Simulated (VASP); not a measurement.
# Si5P3 (Im-3m) in VASP: single point with PBE

Aim: the single point of Si5P3 with PBE.

Program: VASP 6.6.1. These are calculated values, not measurements. Logs are shortened: lines on timing, memory, paths and dates and some standing lists are left out, and cuts for length are marked.

### Step 1. The cell of the first run

The structure is cubic, space group Im-3m (No. 229). Conventional cell: a = 6.135 Å, b = 6.135 Å, c = 6.135 Å, α = 90.00°, β = 90.00°, γ = 90.00°. Si (site symmetry m-3m) has 8 Si at 2.66 Å and 6 P at 3.07 Å within 3.5 Å. Within 3.5 Å of Si (site symmetry -3m) lie 8 Si at 2.66 to 3.07 Å and 6 P at 2.66 Å. P (site symmetry 4/mmm) has 10 Si at 2.66 to 3.07 Å and 4 P at 3.07 Å within 3.5 Å.

The cell was generated, and may not be a known phase.

### Step 2. Single point, PBE

INCAR reads:

```
SYSTEM = Si5P3
ALGO     = Normal         ! electronic algorithm
EDIFF    = 1E-6           ! SCF threshold, eV
ENCUT    = 500            ! plane-wave cutoff, eV
GGA      = PE             ! functional
GGA_COMPAT= .False.      
ISIF     = 2              ! what is computed and relaxed
ISMEAR   = 0              ! smearing method
LASPH    = .True.         ! aspherical terms in the spheres
LCHARG   = .False.        ! write CHGCAR
LREAL    = .False.        ! projectors in reciprocal space
LWAVE    = .False.        ! write WAVECAR
NBANDS   = 28             ! bands
NELM     = 120            ! most SCF steps
PREC     = Accurate       ! precision mode
SIGMA    = 0.2            ! smearing width, eV
```

KPOINTS reads:

```
k-points
0
Gamma
  4 4 4
  0 0 0
```

POSCAR reads:

```
Si5P3
1.0
   -3.0677402103      3.0677402103      3.0677402103
    3.0677402103     -3.0677402103      3.0677402103
    3.0677402103      3.0677402103     -3.0677402103
Si P
5 3
Direct
    0.0000000000      0.0000000000      0.0000000000
    0.0000000000      0.0000000000      0.5000000000
    0.0000000000      0.5000000000      0.0000000000
    0.5000000000      0.0000000000      0.0000000000
    0.5000000000      0.5000000000      0.5000000000
    0.0000000000      0.5000000000      0.5000000000
    0.5000000000      0.5000000000      0.0000000000
    0.5000000000      0.0000000000      0.5000000000
```

Potentials or basis: VASP PAW PBE potentials, release 64 (Si, P).

Run with:

```bash
$ cat potpaw_PBE.64/Si/POTCAR potpaw_PBE.64/P/POTCAR > POTCAR
$ mpirun -np 1 vasp_std > vasp.out
```

OUTCAR:

```text
SYSTEM = Si5P3
   EDIFF = 1E-6
   ENCUT = 500
   GGA = PE
   ISIF = 2
   ISMEAR = 0
   LASPH = .True.
   LREAL = .False.
   NELM = 120
   PREC = Accurate

 ion  position               nearest neighbor table
   1  0.000  0.000  0.000-   2 2.66   3 2.66   4 2.66   5 2.66   2 2.66   3 2.66   4 2.66   5 2.66

   2  0.000  0.000  0.500-   1 2.66   6 2.66   7 2.66   8 2.66   1 2.66   6 2.66   8 2.66   7 2.66
                             4 3.07   3 3.07   5 3.07   4 3.07   5 3.07   3 3.07
   3  0.000  0.500  0.000-   1 2.66   6 2.66   7 2.66   8 2.66   6 2.66   1 2.66   7 2.66   8 2.66
                             4 3.07   2 3.07   5 3.07   5 3.07   4 3.07   2 3.07
   4  0.500  0.000  0.000-   1 2.66   6 2.66   7 2.66   8 2.66   8 2.66   7 2.66   1 2.66   6 2.66
                             3 3.07   5 3.07   5 3.07   2 3.07   3 3.07   2 3.07
   5  0.500  0.500  0.500-   1 2.66   6 2.66   7 2.66   8 2.66   7 2.66   8 2.66   6 2.66   1 2.66
                             3 3.07   4 3.07   4 3.07   3 3.07   2 3.07   2 3.07
   6  0.000  0.500  0.500-   2 2.66   3 2.66   4 2.66   5 2.66   3 2.66   2 2.66   5 2.66   4 2.66

   7  0.500  0.500  0.000-   2 2.66   3 2.66   4 2.66   5 2.66   5 2.66   4 2.66   3 2.66   2 2.66

   8  0.500  0.000  0.500-   2 2.66   3 2.66   4 2.66   5 2.66   4 2.66   5 2.66   2 2.66   3 2.66

  LATTYP: Found a body centered cubic cell.
 ALAT       =     6.1354804206

  Lattice vectors:

 A1 = (  -3.0677402103,   3.0677402103,   3.0677402103)
 A2 = (   3.0677402103,  -3.0677402103,   3.0677402103)
 A3 = (   3.0677402103,   3.0677402103,  -3.0677402103)

Analysis of symmetry for initial positions (statically):
=====================================================================
 Subroutine PRICEL returns:
 Original cell was already a primitive cell.

 Routine SETGRP: Setting up the symmetry group for a
 body centered cubic supercell.

 Subroutine GETGRP returns: Found 48 space group operations
 (whereof 48 operations were pure point group operations)
 out of a pool of 48 trial point group operations.

The static configuration has the point symmetry O_h .

Analysis of symmetry for dynamics (positions and initial velocities):
=====================================================================
 Subroutine PRICEL returns:
 Original cell was already a primitive cell.

 Routine SETGRP: Setting up the symmetry group for a
 body centered cubic supercell.

 Subroutine GETGRP returns: Found 48 space group operations
 (whereof 48 operations were pure point group operations)
 out of a pool of 48 trial point group operations.

[... 101 lines left out ...]
   ISIF   =      2    stress and relaxation
   ISYM   =      2    0-nonsym 1-usesym 2-fastsym
   POTIM  = 0.5000    time-step for ionic-motion
   TEBEG  =    0.0;   TEEND  =   0.0 temperature during run
   PSTRESS=    0.0 pullay stress
   NELECT =      35.0000    total number of electrons
   NUPDOWN=      -1.0000    fix difference up-down
   EMIN   =  10.00;   EMAX   =-10.00  energy-range for DOS
   EFERMI =   0.00;   METHOD = LEGACY
   ISMEAR =     0;   SIGMA  =   0.20  broadening in eV -4-tet -1-fermi 0-gaus
   EFERMI_NEDOS =   21; number of points for ismear=-14 and -15
   IALGO  =     38    algorithm
   IMIX   =      4    mixing-type and parameters
     AMIX     =   0.40;   BMIX     =  1.00
     AMIX_MAG =   1.60;   BMIX_MAG =  1.00
  volume/ion in A,a.u.               =      14.44        97.41
  Fermi-wavevector in a.u.,A,eV,Ry     =   1.099661  2.078059 16.452912  1.209255
  Thomas-Fermi vector in A             =   2.236060
   LORBIT       =      0    0 simple, 1 ext, 2 COOP (PROOUT), +10 PAW based schemes
   GGA     = PE    functional components
   LHFCALC =     F    Hartree Fock is set to
   AEXX    =    0.0000 exact exchange contribution
   IVDW    =     0    specifies the selected vdW correction
   LEPSILON=     F    determine dielectric tensor
   LRPA    =     F    only Hartree local field effects (RPA)
 non-spin polarized calculation
 Gauss-broadening in eV      SIGMA  =   0.20
  energy-cutoff  :      500.00
  volume of cell :      115.48
 maximum number of plane-waves:      2988
 NGX is ok and might be reduce to    40

 number of electron      35.0000002 magnetization

 Free energy of the ion-electron system (eV)
  ---------------------------------------------------
  ext. energy  EPLUGINS =         0.00000000
  ---------------------------------------------------
  free energy    TOTEN  =       -39.27598280 eV

  energy without entropy =      -39.23902083  energy(sigma->0) =      -39.25750182

 E-fermi :   9.9433     XC(G=0): -11.3126

 val. band max:        9.8320781856   @ k =   0.5000   0.0000   0.0000
 cond. band min:      10.1239499690   @ k =   0.5000   0.5000   0.2500
 fundamental gap:      0.2918717835
 Fermi energy:         9.9432656185

 k-point     1 :       0.0000    0.0000    0.0000
  band No.  band energies     occupation
      1      -5.2636      2.00000
      2       0.0044      2.00000
      3       0.0044      2.00000
      4       2.3155      2.00000
      5       2.7344      2.00000
      6       2.7344      2.00000
[... 237 lines left out ...]
     27      12.9218      0.00000
     28      12.9218      0.00000

------------------------ aborting loop because EDIFF is reached ----------------------------------------

  FORCE on cell =-STRESS in cart. coord.  units (eV):
  Direction    XX          YY          ZZ          XY          YZ          ZX
  --------------------------------------------------------------------------------------
  -------------------------------------------------------------------------------------
  Total       -0.3513098     -0.3513098     -0.3513098     -0.0000000      0.0000000     -0.0000000
  in kB       -4.8739951     -4.8739951     -4.8739951     -0.0000000      0.0000000     -0.0000000
  external PRESSURE =      -4.8739951 kB  Pullay stress =       0.0000000 kB

 VOLUME and BASIS-vectors are now :
 -----------------------------------------------------------------------------
  energy-cutoff  :      500.00
  volume of cell :      115.48
      direct lattice vectors                 reciprocal lattice vectors
    -3.067740210  3.067740210  3.067740210     0.000000000  0.162986422  0.162986422
     3.067740210 -3.067740210  3.067740210     0.162986422  0.000000000  0.162986422
     3.067740210  3.067740210 -3.067740210     0.162986422  0.162986422  0.000000000

 POSITION                                       TOTAL-FORCE (eV/Angst)
 -----------------------------------------------------------------------------------
      0.00000      0.00000      0.00000        -0.000000      0.000000     -0.000000
      1.53387      1.53387     -1.53387        -0.000000     -0.000000      0.000000
      1.53387     -1.53387      1.53387        -0.000000      0.000000     -0.000000
     -1.53387      1.53387      1.53387        -0.000000      0.000000     -0.000000
      1.53387      1.53387      1.53387        -0.000000      0.000000     -0.000000
      3.06774      0.00000      0.00000         0.000000     -0.000000      0.000000
      0.00000      0.00000      3.06774         0.000000     -0.000000      0.000000
      0.00000      3.06774      0.00000         0.000000      0.000000     -0.000000
 -----------------------------------------------------------------------------------
    total drift:                               -0.000000     -0.000000      0.000000

  FREE ENERGIE OF THE ION-ELECTRON SYSTEM (eV)
  ---------------------------------------------------
  free  energy   TOTEN  =       -39.2759828033 eV

  energy  without entropy=      -39.2390208328  energy(sigma->0) =      -39.25750182
```

OSZICAR:

```text
N       E                     dE             d eps       ncg     rms          rms(c)
DAV:   1     0.768831700179E+02    0.76883E+02   -0.13792E+04   448   0.103E+03
DAV:   2    -0.336330350525E+02   -0.11052E+03   -0.10476E+03   544   0.160E+02
DAV:   3    -0.393693987428E+02   -0.57364E+01   -0.56106E+01   612   0.318E+01
DAV:   4    -0.394331342552E+02   -0.63736E-01   -0.63471E-01   560   0.399E+00
DAV:   5    -0.394338154867E+02   -0.68123E-03   -0.68106E-03   564   0.360E-01    0.910E+00
DAV:   6    -0.393131519493E+02    0.12066E+00   -0.12554E-01   552   0.138E+00    0.526E+00
DAV:   7    -0.392776465892E+02    0.35505E-01   -0.10025E-01   524   0.120E+00    0.406E-01
DAV:   8    -0.392759736157E+02    0.16730E-02   -0.72514E-03   524   0.376E-01    0.218E-01
DAV:   9    -0.392759828591E+02   -0.92434E-05   -0.80625E-04   564   0.110E-01    0.106E-01
DAV:  10    -0.392759786328E+02    0.42263E-05   -0.67085E-05   512   0.331E-02    0.348E-02
DAV:  11    -0.392759834981E+02   -0.48653E-05   -0.62048E-06   520   0.121E-02    0.732E-03
DAV:  12    -0.392759828033E+02    0.69485E-06   -0.17397E-07   296   0.193E-03
   1 F= -.39275983E+02 E0= -.39257502E+02  d E =-.369620E-01
```

stdout:

```text
POSCAR found type information on POSCAR SiP
 POSCAR found :  2 types and       8 ions
 scaLAPACK will be used
 LDA part: xc-table for (Slater+PW92), standard interpolation
 POSCAR, INCAR and KPOINTS ok, starting setup
 FFT: planning ... GRIDC
 FFT: planning ... GRID_SOFT
 FFT: planning ... GRID
 WAVECAR not read
 entering main loop
```

Wall time 18 s (1 thread of Intel Xeon 8481C, shared host); peak memory 0.23 GiB.

What came out:

| Property | Result |
| --- | --- |
| Free energy | -39.2760 eV |
| Pressure | -0.5 GPa |
| Band gap on the k mesh | zero (an odd number of electrons rules out a gap without spin polarisation) |

Levels at points of the mesh, in eV from the Fermi level:
```
           k point  band 14  band 15  band 16  band 17  band 18  band 19
(0.00, 0.00, 0.00)    -1.40    -1.40    -1.40    -0.67     2.41     2.41
(0.50, 0.00, 0.00)    -2.01    -1.85    -1.78    -1.05    -1.04    -0.11
(0.50, 0.50, 0.50)    -2.82     0.73     0.73     0.73     1.73     1.73
```

Caveat: the k points lie up to 0.36 Å⁻¹ apart, too coarse for converged energies and pressures of a metal; an odd number of electrons without spin polarisation forces a metal; a magnetic or distorted state may lie lower.

The gap in the log of VASP goes by the Fermi energy; the results here count the filled bands.